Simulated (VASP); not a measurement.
# CoOF6 (R-3) in VASP: notebook, part 3 of 3

VASP 6.6.1.

## (5) Single point, r2SCAN

Input file POSCAR:

```
CoOF6
1.0
    5.2827090000      0.0000000000      0.0000000000
   -2.6413550000      4.5749650000      0.0000000000
   -2.6413550000      1.5249880000      4.5043840000
Co O F
1 1 6
Direct
    0.0000000000      0.0000000000      0.0000000000
    0.5000000000      0.5000000000      0.5000000000
    0.1680000000      0.2490000000      0.2520000000
    0.7510000000      0.6670000000      0.2520000000
    0.3330000000      0.8320000000      0.2520000000
    0.8320000000      0.7510000000      0.7480000000
    0.2490000000      0.3330000000      0.7480000000
    0.6670000000      0.1680000000      0.7480000000
```

Input file INCAR.step1:

```
PREC     = Accurate       # precision mode
ENCUT    = 770            # plane-wave cutoff, eV
ISMEAR   = 0              # smearing method
SIGMA    = 0.0118         # smearing width, eV
LREAL    = F              # projectors in reciprocal space
LASPH    = T              # aspherical terms in the spheres
NELM     = 120            # most SCF steps
NBANDS   = 38             # bands
ISYM     = -1           
GGA      = PE             # functional
ALGO     = Normal         # electronic algorithm
EDIFF    = 1E-5           # SCF threshold, eV
LWAVE    = T              # write WAVECAR
LCHARG   = F              # write CHGCAR
GGA_COMPAT= F            
KPAR     = 1
```

Input file INCAR.step2:

```
PREC     = Accurate       # precision mode
ENCUT    = 770            # plane-wave cutoff, eV
EDIFF    = 1E-6           # SCF threshold, eV
ISMEAR   = 0              # smearing method
SIGMA    = 0.0118         # smearing width, eV
LREAL    = F              # projectors in reciprocal space
LASPH    = T              # aspherical terms in the spheres
NELM     = 120            # most SCF steps
ALGO     = Normal         # electronic algorithm
ISIF     = 2              # what is computed and relaxed
LWAVE    = F              # write WAVECAR
LCHARG   = F              # write CHGCAR
METAGGA  = R2SCAN         # meta-GGA
LMIXTAU  = T            
NBANDS   = 38             # bands
ISYM     = -1           
ISTART   = 1            
GGA_COMPAT= F            
KPAR     = 1
```

Input file KPOINTS:

```
explicit points
32
Reciprocal
  0.12500000   0.12500000   0.12500000 2
  0.12500000   0.12500000   0.37500000 2
  0.12500000   0.12500000   0.62500000 2
  0.12500000   0.12500000   0.87500000 2
  0.12500000   0.37500000   0.12500000 2
  0.12500000   0.37500000   0.37500000 2
  0.12500000   0.37500000   0.62500000 2
  0.12500000   0.37500000   0.87500000 2
  0.12500000   0.62500000   0.12500000 2
  0.12500000   0.62500000   0.37500000 2
  0.12500000   0.62500000   0.62500000 2
  0.12500000   0.62500000   0.87500000 2
  0.12500000   0.87500000   0.12500000 2
  0.12500000   0.87500000   0.37500000 2
  0.12500000   0.87500000   0.62500000 2
  0.12500000   0.87500000   0.87500000 2
  0.37500000   0.12500000   0.12500000 2
  0.37500000   0.12500000   0.37500000 2
  0.37500000   0.12500000   0.62500000 2
  0.37500000   0.12500000   0.87500000 2
  0.37500000   0.37500000   0.12500000 2
  0.37500000   0.37500000   0.37500000 2
  0.37500000   0.37500000   0.62500000 2
  0.37500000   0.37500000   0.87500000 2
  0.37500000   0.62500000   0.12500000 2
  0.37500000   0.62500000   0.37500000 2
  0.37500000   0.62500000   0.62500000 2
  0.37500000   0.62500000   0.87500000 2
  0.37500000   0.87500000   0.12500000 2
  0.37500000   0.87500000   0.37500000 2
  0.37500000   0.87500000   0.62500000 2
  0.37500000   0.87500000   0.87500000 2
```

Potentials or basis: VASP PAW PBE potentials, release 64 (Co, O, F).

The run is started by

```console
$ cat potpaw_PBE.64/Co/POTCAR potpaw_PBE.64/O/POTCAR potpaw_PBE.64/F/POTCAR > POTCAR
$ cp INCAR.step1 INCAR
$ mpirun -np 4 vasp_std > vasp.out
$ cp INCAR.step2 INCAR
$ mpirun -np 4 vasp_std > vasp.out
```

OUTCAR:

```text
PREC = Accurate
   ENCUT = 770
   EDIFF = 1E-6
   ISMEAR = 0
   LREAL = F
   LASPH = T
   NELM = 120
   ISIF = 2
   METAGGA = R2SCAN
   ISYM = -1
   ISTART = 1

 ion  position               nearest neighbor table
   1  0.000  0.000  0.000-   5 1.95   8 1.95   7 1.95   4 1.95   3 1.95   6 1.95
   2  0.500  0.500  0.500-
   3  0.168  0.249  0.252-   1 1.95
   4  0.751  0.667  0.252-   1 1.95
   5  0.333  0.832  0.252-   1 1.95
   6  0.832  0.751  0.748-   1 1.95
   7  0.249  0.333  0.748-   1 1.95
   8  0.667  0.168  0.748-   1 1.95

IMPORTANT INFORMATION: All symmetrisations will be switched off!
NOSYMM: (Re-)initialisation of all symmetry stuff for point group C_1.

----------------------------------------------------------------------------------------

                                     Primitive cell

  volume of cell :     108.8629

  direct lattice vectors                    reciprocal lattice vectors
     5.282709000  0.000000000  0.000000000     0.189296817  0.109290474  0.074002002
    -2.641355000  4.574965000  0.000000000     0.000000000  0.218580907 -0.074001964
    -2.641355000  1.524988000  4.504384000     0.000000000  0.000000000  0.222005939

  length of vectors
     5.282709000  5.282713411  5.439836381     0.230768258  0.230768073  0.222005939

  position of ions in fractional coordinates (direct lattice)
     0.000000000  0.000000000  0.000000000
     0.500000000  0.500000000  0.500000000
     0.168000000  0.249000000  0.252000000
     0.751000000  0.667000000  0.252000000
     0.333000000  0.832000000  0.252000000
     0.832000000  0.751000000  0.748000000
     0.249000000  0.333000000  0.748000000
     0.667000000  0.168000000  0.748000000

  ion indices of the primitive-cell ions
   primitive index   ion index
                 1           1
                 2           2
                 3           3
                 4           4
                 5           5
                 6           6
                 7           7
                 8           8

----------------------------------------------------------------------------------------

 KPOINTS: explicit points

Read explicit list of k-points.

 Found     32 k-points:

 Following reciprocal coordinates:
            Coordinates               Weight
  0.125000  0.125000  0.125000      0.031250
  0.125000  0.125000  0.375000      0.031250
  0.125000  0.125000  0.625000      0.031250
  0.125000  0.125000  0.875000      0.031250
  0.125000  0.375000  0.125000      0.031250
  0.125000  0.375000  0.375000      0.031250
[... 16 lines left out ...]
  0.375000  0.375000  0.625000      0.031250
  0.375000  0.375000  0.875000      0.031250
 [... further k-points ...]
   k-points           NKPTS =     32   k-points in BZ     NKDIM =     32   number of bands    NBANDS=     40
   number of dos      NEDOS =    301   number of ions     NIONS =      8
   total plane-waves  NPLWV = 115200
   dimension x,y,z NGX =    48 NGY =   48 NGZ =   50
   dimension x,y,z NGXF=    96 NGYF=   96 NGZF=  100
   ions per type =               1   1   6
   NGX,Y,Z   is equivalent  to a cutoff of  15.11, 15.11, 15.28 a.u.
   NGXF,Y,Z  is equivalent  to a cutoff of  30.21, 30.21, 30.56 a.u.
 SYSTEM =  unknown system
   PREC   = accura    normal or accurate (medium, high low for compatibility)
   ISTART =      1    job   : 0-new  1-cont  2-samecut
   ICHARG =      0    charge: 1-file 2-atom 10-const
   ISPIN  =      1    spin polarized calculation?
   LNONCOLLINEAR =      F non collinear calculations
   LSORBIT =      F    spin-orbit coupling
   LASPH  =      T    aspherical Exc in radial PAW
   ENCUT  =  770.0 eV  56.59 Ry    7.52 a.u.  11.95 11.95 12.31*2*pi/ulx,y,z
   NELM   =    120;   NELMIN=  2; NELMDL=  0     # of ELM steps
   EDIFF  = 0.1E-05   stopping-criterion for ELM
   LREAL  =      F    real-space projection
   EDIFFG = 0.1E-04   stopping-criterion for IOM
   NSW    =      0    number of steps for IOM
   IBRION =     -1    ionic relax: 0-MD 1-quasi-New 2-CG
   NFREE  =      0    steps in history (QN), initial steepest desc. (CG)
   ISIF   =      2    stress and relaxation
   ISYM   =     -1    0-nonsym 1-usesym 2-fastsym
   POTIM  = 0.5000    time-step for ionic-motion
   TEBEG  =    0.0;   TEEND  =   0.0 temperature during run
   PSTRESS=    0.0 pullay stress
   NELECT =      57.0000    total number of electrons
   NUPDOWN=      -1.0000    fix difference up-down
   EMIN   =  10.00;   EMAX   =-10.00  energy-range for DOS
   EFERMI =   0.00;   METHOD = LEGACY
   ISMEAR =     0;   SIGMA  =   0.01  broadening in eV -4-tet -1-fermi 0-gaus
   EFERMI_NEDOS =   21; number of points for ismear=-14 and -15
   IALGO  =     38    algorithm
   IMIX   =      4    mixing-type and parameters
     AMIX     =   0.40;   BMIX     =  1.00
     AMIX_MAG =   1.60;   BMIX_MAG =  1.00
  volume/ion in A,a.u.               =      13.61        91.83
  Fermi-wavevector in a.u.,A,eV,Ry     =   1.319491  2.493477 23.688518  1.741057
  Thomas-Fermi vector in A             =   2.449385
   LORBIT       =      0    0 simple, 1 ext, 2 COOP (PROOUT), +10 PAW based schemes
   METAGGA = R2SCAN    functional components
   LHFCALC =     F    Hartree Fock is set to
   AEXX    =    0.0000 exact exchange contribution
   IVDW    =     0    specifies the selected vdW correction
   LEPSILON=     F    determine dielectric tensor
   LRPA    =     F    only Hartree local field effects (RPA)
 non-spin polarized calculation
 Gauss-broadening in eV      SIGMA  =   0.01
  energy-cutoff  :      770.00
  volume of cell :      108.86
 maximum number of plane-waves:      5298
 NGX is ok and might be reduce to    48

 number of electron      57.0000000 magnetization

 Free energy of the ion-electron system (eV)
  ---------------------------------------------------
  ext. energy  EPLUGINS =         0.00000000
  ---------------------------------------------------
  free energy    TOTEN  =       -41.01572542 eV

  energy without entropy =      -41.01465311  energy(sigma->0) =      -41.01518926

 E-fermi :  -3.3879     XC(G=0):  -9.1960

 val. band max:       -3.3886072179   @ k =   0.3750   0.8750   0.8750
 cond. band min:      -3.3833906721   @ k =   0.1250   0.1250   0.3750
 fundamental gap:      0.0052165459
 Fermi energy:        -3.3879441128

 k-point     1 :       0.1250    0.1250    0.1250
  band No.  band energies     occupation
      1     -26.4798      2.00000
      2     -25.6502      2.00000
      3     -25.5534      2.00000
      4     -25.5243      2.00000
      5     -25.4192      2.00000
      6     -25.3849      2.00000
[... 32 lines left out ...]
     39      12.7936      0.00000
     40      13.7790      0.00000

 k-point     2 :       0.1250    0.1250    0.3750
  band No.  band energies     occupation
      1     -26.3406      2.00000
      2     -25.8001      2.00000
      3     -25.5654      2.00000
      4     -25.5224      2.00000
      5     -25.4344      2.00000
      6     -25.3940      2.00000
[... 32 lines left out ...]
     39      12.8067      0.00000
     40      13.7161      0.00000

 k-point     3 :       0.1250    0.1250    0.6250
  band No.  band energies     occupation
      1     -26.3400      2.00000
      2     -25.8026      2.00000
      3     -25.5583      2.00000
      4     -25.5257      2.00000
      5     -25.4441      2.00000
      6     -25.3862      2.00000
[... 853 lines left out ...]
  band No.  band energies     occupation
      1     -26.2876      2.00000
      2     -25.8375      2.00000
      3     -25.5803      2.00000
      4     -25.5207      2.00000
      5     -25.4403      2.00000
      6     -25.4024      2.00000
[... 32 lines left out ...]
     39      13.0596      0.00000
     40      13.7914      0.00000

 k-point    24 :       0.3750    0.3750    0.8750
  band No.  band energies     occupation
      1     -26.2839      2.00000
      2     -25.8002      2.00000
      3     -25.5775      2.00000
      4     -25.5569      2.00000
      5     -25.4556      2.00000
      6     -25.3991      2.00000
[... 32 lines left out ...]
     39      13.0443      0.00000
     40      13.7163      0.00000

 [... further k-points ...]

------------------------ aborting loop because EDIFF is reached ----------------------------------------

  FORCE on cell =-STRESS in cart. coord.  units (eV):
  Direction    XX          YY          ZZ          XY          YZ          ZX
  --------------------------------------------------------------------------------------
  -------------------------------------------------------------------------------------
  Total       -9.3099329     -9.2653004    -10.1851733     -0.0568137     -0.0312144      0.1062498
  in kB     -137.0178854   -136.3610115   -149.8991369     -0.8361486     -0.4593941      1.5637199
  external PRESSURE =    -141.0926779 kB  Pullay stress =       0.0000000 kB

 VOLUME and BASIS-vectors are now :
 -----------------------------------------------------------------------------
  energy-cutoff  :      770.00
  volume of cell :      108.86
      direct lattice vectors                 reciprocal lattice vectors
     5.282709000  0.000000000  0.000000000     0.189296817  0.109290474  0.074002002
    -2.641355000  4.574965000  0.000000000     0.000000000  0.218580907 -0.074001964
    -2.641355000  1.524988000  4.504384000     0.000000000  0.000000000  0.222005939

 POSITION                                       TOTAL-FORCE (eV/Angst)
 -----------------------------------------------------------------------------------
      0.00000      0.00000      0.00000        -0.000039      0.000052     -0.000010
     -0.00000      3.04998      2.25219         0.000258     -0.000125      0.000012
     -0.43582      1.52346      1.13510         0.178030     -1.013537     -0.801985
      1.53991      3.43580      1.13510         0.771924      0.655310     -0.778039
     -1.10409      4.19067      1.13510        -0.985290      0.343114     -0.809636
      0.43582      4.57649      3.36928        -0.178033      1.013546      0.802013
     -1.53991      2.66415      3.36928        -0.772037     -0.655353      0.778110
      1.10409      1.90929      3.36928         0.985188     -0.343007      0.809535
 -----------------------------------------------------------------------------------
    total drift:                                0.000027      0.000116     -0.000012

  FREE ENERGIE OF THE ION-ELECTRON SYSTEM (eV)
  ---------------------------------------------------
  free  energy   TOTEN  =       -41.0157254202 eV

  energy  without entropy=      -41.0146531078  energy(sigma->0) =      -41.01518926
```

It took 4.1 min on 4 MPI ranks of AMD EPYC 9R45 (Zen 5), shared host; peak memory 0.23 GiB.

Results:

```
Free energy            : -41.0157 eV
Pressure               : -14.1 GPa
Largest force          : 1.321 eV/Å
Band gap on the k mesh : zero (an odd number of electrons rules out a gap without spin polarisation)
```

Forces in eV/Å, atoms in the order of the input:
```
Co   0.000  0.000  0.000
O    0.000  0.000  0.000
F    0.178 -1.014 -0.802
F    0.772  0.655 -0.778
F   -0.985  0.343 -0.810
F   -0.178  1.014  0.802
F   -0.772 -0.655  0.778
F    0.985 -0.343  0.810
```

Caveat: the cell stands under tension; the PAW data sets were made with another functional, which shifts forces and pressure a little; an odd number of electrons without spin polarisation forces a metal; a magnetic or distorted state may lie lower; the run has no spin polarisation; semilocal functionals often make such compounds metallic where correlation or magnetic order opens a gap, which also shifts bond lengths.

## (6) The runs side by side

| level | U | k mesh | cutoff (eV) | gap on the mesh (eV) | pressure (GPa) | largest force (eV/Å) |
| --- | --- | --- | --- | --- | --- | --- |
| r2SCAN | - | 4 × 4 × 4 | 520 | none | -14.1 | 1.29 |
| r2SCAN | - | 4 × 4 × 4, shifted | 520 | none | -14.2 | 1.30 |
| r2SCAN+U | Co d U = 5.0 eV | 5 × 5 × 5 | 520 | none | -12.4 | 0.57 |
| r2SCAN | - | 4 × 4 × 4, shifted | 770 | none | -14.1 | 1.32 |

Alike in all rows: task single point; potentials or basis VASP PAW PBE potentials, release 64 (Co, O, F); no spin polarisation; cell as given; smearing gaussian 0.0118 eV.

Caveats: some runs use coarse meshes; the PAW data sets were made with another functional, which shifts forces and pressure a little; an odd number of electrons without spin polarisation forces a metal; a magnetic or distorted state may lie lower; the run has no spin polarisation; semilocal functionals often make such compounds metallic where correlation or magnetic order opens a gap, which also shifts bond lengths (at least some runs); the cell stands under tension (at least some runs); U without spin polarisation on a metal has little footing (at least some runs).

Total energies depend on the potentials used, so only differences within one code and one set of settings carry meaning.

The gap in the log of VASP goes by the Fermi energy; the results here count the filled bands.